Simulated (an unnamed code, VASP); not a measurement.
## Two plane-wave programs on BP

```
B P
1.0
    -0.01883    2.24695    2.24695
     2.24695   -0.01883    2.24695
     2.24695    2.24695   -0.01883
B P
1 1
Direct
  0.00000 0.00000 0.00000
  0.25000 0.25000 0.25000
```

Change from the starting cell: strained cell.

Alike in both runs: task relaxation of the atoms; functional PBEsol; k mesh 9 × 9 × 9; occupations gaussian, width 0.02 eV; no spin polarisation.

```csv
,VASP,unnamed code
version,VASP 6.6.1,unnamed code
potentials or method,"VASP PAW PBE potentials, release 64 (B, P), cutoff 450 eV","scalar-relativistic, plane waves, PAW"
valence electrons in the cell,8,8
```

|  | VASP | unnamed code | unnamed code less VASP |
| --- | --- | --- | --- |
| gap on the k mesh at the Fermi level, each at its own relaxed structure (eV) | 1.03 | 1.03 | +0.004 |

VASP's potentials were made for PBE, not for PBEsol, and the unnamed code warns of the same on its side. The unnamed code's warnings: stress scf threshold loose.

How long it took:

|  | VASP | unnamed code |
| --- | --- | --- |
| wall time | not given | 2.8 s |
| run on | 1 core | 4 threads |
| processor | AMD EPYC 9R45 (Zen 5) | Arm Neoverse V1 |
| launch command | `mpirun -np 1 vasp_std > vasp.out` | `dft run input.yaml --threads 4 --pin off --max-ram 10240MiB --backend cpu --events-out ev --progress --plain --runs-dir out` |

Each run was timed once on a shared host, so it is rough. The unnamed code's time covers its whole relaxation, of 4 steps. The unnamed code was a development build. These times show the scale of the cost.
